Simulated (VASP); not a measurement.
# Mg4S3 (Pm) in VASP: a series of runs, part 2 of 2

VASP 6.6.1. The steps go on from the part before.

**4. Single point, LDA**

INCAR

```
SYSTEM = Mg4S3
PREC = Accurate ; ENCUT = 520
EDIFF = 1E-6 ; ISMEAR = 0
SIGMA = 0.1 ; LREAL = .False.
LASPH = .True. ; NELM = 120
ALGO = Normal ; ISIF = 2
LWAVE = .False. ; LCHARG = .False.
GGA = CA ; NBANDS = 22
GGA_COMPAT = .False.
```

KPOINTS

```
regular mesh
0
Gamma
  3 3 2
  0 0 0
```

POSCAR

```
Mg4S3
1.0
    8.0692440000      0.0000000000      0.0000000000
   -2.0173110000      3.4940850000      0.0000000000
    0.0000000000      0.0000000000      6.4322940000
Mg S
4 3
Direct
    0.3333333333      0.3333333333      0.4957550137
    0.1666666667      0.6666666667      0.9957550137
    0.8333333333      0.3333333333      0.4957550137
    0.6666666667      0.6666666667      0.9957550137
    0.1720992589      0.6720961282      0.4957236096
    0.6666666667      0.6666666667      0.3792440147
    0.8333333333      0.3333333333      0.8792440147
```

On the command line:

```
> cat potpaw_LDA.64/Mg/POTCAR potpaw_LDA.64/S/POTCAR > POTCAR
> mpirun -np 1 vasp_std > vasp.out
```

Wall time 24 s (1 thread of Intel Xeon 8481C, shared host); peak memory 0.23 GiB.

It converged, with:

```yaml
Free_energy: -27.8680 eV
Pressure: -2.2 GPa
Largest_force: 0.732 eV/Å
Band_gap_on_the_k_mesh: 0.95 eV
```

Forces in eV/Å, atoms in the order of the input:
```
Mg   0.523  0.302  0.016
Mg   0.614  0.354 -0.181
Mg  -0.282 -0.163  0.209
Mg  -0.413 -0.238  0.088
S   -0.178 -0.103 -0.606
S    0.124  0.072  0.116
S   -0.388 -0.224  0.359
```

Stress tensor (GPa, compression positive):
```
-1.69  0.09 -0.41
 0.09 -1.79 -0.24
-0.41 -0.24 -3.05
```

Levels at points of the mesh, in eV from the valence-band top:
```tsv
k point	band 9	band 10	band 11	band 12	band 13	band 14	band 15	band 16	band 17	band 18
(0.00, 0.00, 0.00)	-3.15	-2.99	-2.62	-2.38	-1.80	1.73	2.23	2.30	2.69	3.13
(0.00, 0.00, 0.50)	-3.18	-2.94	-2.81	-2.67	-0.49	0.95	2.17	2.47	3.25	3.72
```

Caveat: the k points lie up to 0.52 Å⁻¹ apart. A k mesh can miss the band edges.

**5. Single point, LDA**

INCAR

```
PREC = Accurate ; ENCUT = 520
EDIFF = 1E-6 ; ISMEAR = 0
SIGMA = 0.1 ; LREAL = F
LASPH = T ; NELM = 120
ALGO = Normal ; ISIF = 2
LWAVE = F ; LCHARG = F
GGA = CA ; NBANDS = 22
GGA_COMPAT = F
```

KPOINTS

```
regular mesh
0
Gamma
  3 3 2
```

POSCAR: that of step 4 with these lines changed.

```diff
@@ -12,3 +12,3 @@
     0.6666666667      0.6666666667      0.9957550137
-    0.1720992589      0.6720961282      0.4957236096
+    0.2062037225      0.7062149318      0.6061322757
     0.6666666667      0.6666666667      0.3792440147
```

Potentials or basis: VASP PAW LDA potentials, release 64 (Mg, S).

On the command line:

```
> cat potpaw_LDA.64/Mg/POTCAR potpaw_LDA.64/S/POTCAR > POTCAR
> mpirun -np 1 vasp_std > vasp.out
```

OUTCAR:

```text
PREC = Accurate
   ENCUT = 520
   EDIFF = 1E-6
   ISMEAR = 0
   LREAL = F
   LASPH = T
   NELM = 120
   ISIF = 2
   GGA = CA

 ion  position               nearest neighbor table
   1  0.333  0.333  0.496-   5 2.32   5 2.32   6 2.45
   2  0.167  0.667  0.996-   7 2.45   5 2.52
   3  0.833  0.333  0.496-   6 2.45   6 2.45   7 2.47   5 2.70
   4  0.667  0.667  0.996-   7 2.45   7 2.45   6 2.47
   5  0.206  0.706  0.606-   1 2.32   1 2.32   2 2.52   3 2.70
   6  0.667  0.667  0.379-   3 2.45   3 2.45   1 2.45   4 2.47
   7  0.833  0.333  0.879-   4 2.45   4 2.45   2 2.45   3 2.47

  Warning from LATTYP: Monoclinic adjustment (A1->A3, A2->A1, A3->A2)!
  LATTYP: Found a simple orthorhombic cell.
 ALAT       =     4.0346218730
 B/A-ratio  =     1.5942743093
 C/A-ratio  =     1.7320508439

  Lattice vectors:

 A1 = (  -2.0173110000,   3.4940850000,   0.0000000000)
 A2 = (   0.0000000000,   0.0000000000,   6.4322940000)
 A3 = (   6.0519330000,   3.4940850000,   0.0000000000)

[... 169 lines left out ...]
 E-fermi :   2.6918     XC(G=0):  -8.2417

 val. band max:        2.4478312220   @ k =  -0.3333   0.3333   0.5000
 cond. band min:       2.9181856141   @ k =   0.0000   0.0000   0.5000
 fundamental gap:      0.4703543921
 Fermi energy:         2.6918370203

 k-point     1 :       0.0000    0.0000    0.0000
  band No.  band energies     occupation
      1     -11.1748      2.00000
      2     -10.5926      2.00000
      3     -10.3406      2.00000
      4      -2.9101      2.00000
      5      -2.5679      2.00000
      6      -1.9465      2.00000
[... 239 lines left out ...]
     21       6.9510      0.00000
     22       7.5202      0.00000

------------------------ aborting loop because EDIFF is reached ----------------------------------------

  FORCE on cell =-STRESS in cart. coord.  units (eV):
  Direction    XX          YY          ZZ          XY          YZ          ZX
  --------------------------------------------------------------------------------------
  -------------------------------------------------------------------------------------
  Total       -2.5993703     -2.6612174     -1.6646820      0.0544758     -0.7161865     -1.2397202
  in kB      -22.9639465    -23.5103304    -14.7065119      0.4812624     -6.3270972    -10.9522177
  external PRESSURE =     -20.3935963 kB  Pullay stress =       0.0000000 kB

 VOLUME and BASIS-vectors are now :
 -----------------------------------------------------------------------------
  energy-cutoff  :      520.00
  volume of cell :      181.36
      direct lattice vectors                 reciprocal lattice vectors
     8.069244000  0.000000000  0.000000000     0.123927347  0.071549490  0.000000000
    -2.017311000  3.494085000  0.000000000     0.000000000  0.286197960  0.000000000
     0.000000000  0.000000000  6.432294000     0.000000000  0.000000000  0.155465531

 POSITION                                       TOTAL-FORCE (eV/Angst)
 -----------------------------------------------------------------------------------
      2.01731      1.16469      3.18884         0.357476      0.206949     -0.830213
      0.00000      2.32939      6.40499         0.516774      0.298366     -0.040396
      6.05193      1.16469      3.18884         0.319213      0.184325      0.371351
      4.03462      2.32939      6.40499        -0.179792     -0.103789      0.295367
      0.23925      2.46757      3.89882        -0.472168     -0.273185     -0.320544
      4.03462      2.32939      2.43941         0.422236      0.243792      0.140006
      6.05193      1.16469      5.65556        -0.963739     -0.556458      0.384428
 -----------------------------------------------------------------------------------
    total drift:                               -0.000094     -0.000095      0.001061

  FREE ENERGIE OF THE ION-ELECTRON SYSTEM (eV)
  ---------------------------------------------------
  free  energy   TOTEN  =       -27.5514999436 eV

  energy  without entropy=      -27.5514608306  energy(sigma->0) =      -27.55148039
```

Run time: 64 s. Hardware: 1 thread of Intel Xeon 8481C, shared host; peak memory 0.23 GiB.

Results:

| Item | Value |
| --- | --- |
| Free energy | -27.5515 eV |
| Pressure | -2.0 GPa |
| Largest force | 1.177 eV/Å |
| Band gap on the k mesh | 0.47 eV |

Forces on the atoms (eV/Å):
```
Mg   0.357  0.207 -0.830
Mg   0.517  0.298 -0.040
Mg   0.319  0.184  0.371
Mg  -0.180 -0.104  0.295
S   -0.472 -0.273 -0.321
S    0.422  0.244  0.140
S   -0.964 -0.556  0.384
```

Levels at points of the mesh, in eV from the valence-band top:
```
           k point  band 10  band 11  band 12  band 13  band 14  band 15  band 16  band 17
(0.00, 0.00, 0.00)    -3.03    -2.70    -2.07    -1.79     1.54     1.77     2.23     2.96
(0.00, 0.00, 0.50)    -3.07    -2.84    -2.43    -0.27     0.47     2.09     2.65     3.15
```

Caveat: the k points lie up to 0.52 Å⁻¹ apart; forces of over 1 eV/Å act on the atoms, so gaps and moduli don't describe the material at rest.

**6. Overview**

```csv
cell,gap on the mesh (eV),pressure (GPa),largest force (eV/Å)
"as given, atomic positions A",1.26,-3.3,0.67
"as given, atomic positions B",0.26,-1.8,1.19
"as given, atomic positions C",0.95,-2.2,0.73
"as given, atomic positions D",0.47,-2.0,1.18
```

Alike in all rows: task single point; level LDA; potentials or basis VASP PAW LDA potentials, release 64 (Mg, S); no spin polarisation; k mesh 3 × 3 × 2; cutoff (eV) 520; smearing gaussian 0.1 eV.

Caveats: all runs use coarse meshes; forces of over 1 eV/Å act on the atoms, so gaps and moduli don't describe the material at rest (at least some runs).

Total energies depend on the potentials used, so only differences within one code and one set of settings carry meaning.
